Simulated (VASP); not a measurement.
Input of a VASP 6.6.1 run:

The input INCAR:

```
  PREC = Accurate
  ENCUT = 520
  EDIFF = 1E-6
  ISMEAR = 0
  SIGMA = 0.02
  LREAL = Auto
  LASPH = T
  NELM = 60
  ALGO = Normal
  ISIF = 2
  LWAVE = F
  LCHARG = F
  GGA = PS
  NBANDS = 80
```

Contents of KPOINTS:

```
Automatic mesh
0
Gamma
  2 2 1
```

POSCAR

```
Si12H3F
1.0
   11.5187690000      0.0000000000      0.0000000000
    3.8395900000      6.6503650000      0.0000000000
    0.0000000000      0.0000000000     16.4187650000
H Si F
6 24 2
Direct
    0.1111111291      0.1666666416      0.0609059208
    0.4444444046      0.1666666416      0.0609059208
    0.7777778537      0.1666666416      0.0609059208
    0.1111111040      0.6666667168      0.0609059208
    0.4444443795      0.6666667168      0.0609059208
    0.7777778286      0.6666667168      0.0609059208
    0.1111111291      0.1666666416      0.1522648019
    0.4444444046      0.1666666416      0.1522648019
    0.7777778537      0.1666666416      0.1522648019
    0.1111111040      0.6666667168      0.1522648019
    0.4444443795      0.6666667168      0.1522648019
    0.7777778286      0.6666667168      0.1522648019
   -0.1123958566      0.3325474617      0.1966896414
    0.2257300006      0.3393073914      0.2031574847
    0.5577159424      0.3332725347      0.2011631204
   -0.1083265839      0.8346620073      0.2063016920
    0.2215580084      0.8311581394      0.1953017173
    0.5538826646      0.8339925703      0.2005265926
   -0.1450142617      0.2880163720      0.3329346026
    0.1784329856      0.2488467926      0.3731191719
    0.5120971715      0.2825473489      0.3408904385
   -0.1377153579      0.7462029528      0.3522535952
    0.1963016951      0.7881555373      0.3320180294
    0.5244011308      0.8156947777      0.3422030829
   -0.0373136581     -0.0654084400      0.3398453538
    0.3138684291     -0.0808666893      0.4064961037
    0.6471458035     -0.0255128854      0.4108957647
   -0.0438546894      0.4325180648      0.4143561346
    0.2762616110      0.4356231575      0.3340251231
    0.6188191181      0.4682688845      0.3431568696
    0.7354688089      0.0609053789      0.4631319103
    0.5655140177     -0.0220639018      0.4905546185
```

Potentials or basis: VASP PAW PBE potentials, release 64 (H, Si, F).

Command:

```sh
$ cat potpaw_PBE.64/H/POTCAR potpaw_PBE.64/Si/POTCAR potpaw_PBE.64/F/POTCAR > POTCAR
$ mpirun -np 1 vasp_std > vasp.out
```

Question: Predict the largest force.

Answer: 1.079 eV/Å.

Question: Predict the band gap on the k mesh.

Answer: 0.54 eV.

Forces in eV/Å, atoms in the order of the input:
```
H    0.160  0.135 -0.088
H    0.038 -0.031 -0.181
H   -0.241 -0.141 -0.162
H   -0.268 -0.073 -0.209
H   -0.068 -0.149 -0.162
H    0.107  0.093 -0.119
Si   0.251  0.086  0.778
Si   0.035 -0.015  0.023
Si   0.027 -0.267 -0.142
Si  -0.092  0.012 -0.510
Si   0.145  0.160  0.031
Si  -0.075  0.170  0.688
Si   0.007  0.010 -0.025
Si  -0.022 -0.007 -0.045
Si   0.012 -0.002 -0.007
Si   0.056  0.052 -0.239
Si   0.013  0.006 -0.014
Si   0.016  0.000 -0.013
Si  -0.006  0.016  0.044
Si  -0.007 -0.002  0.018
Si   0.050 -0.037 -0.009
Si  -0.112 -0.046  0.160
Si   0.009 -0.007  0.030
Si  -0.021 -0.014 -0.024
Si   0.144 -0.017 -0.002
Si  -0.024 -0.012  0.000
Si   0.760  0.147 -0.707
Si  -0.009  0.050 -0.002
Si   0.034  0.016  0.017
Si   0.005  0.007 -0.022
F   -0.390 -0.039 -0.041
F   -0.533 -0.101  0.932
```

Caveat: there is no dipole correction, which matters where the two faces differ; the PAW data sets were made with another functional, which shifts forces and pressure a little.

The PBEsol single point behind this (32 atoms in its input) took 26 min (wall time) on one MPI rank of Intel Xeon Platinum 8488C (Sapphire Rapids). The host was shared with other jobs, which can slow a run.
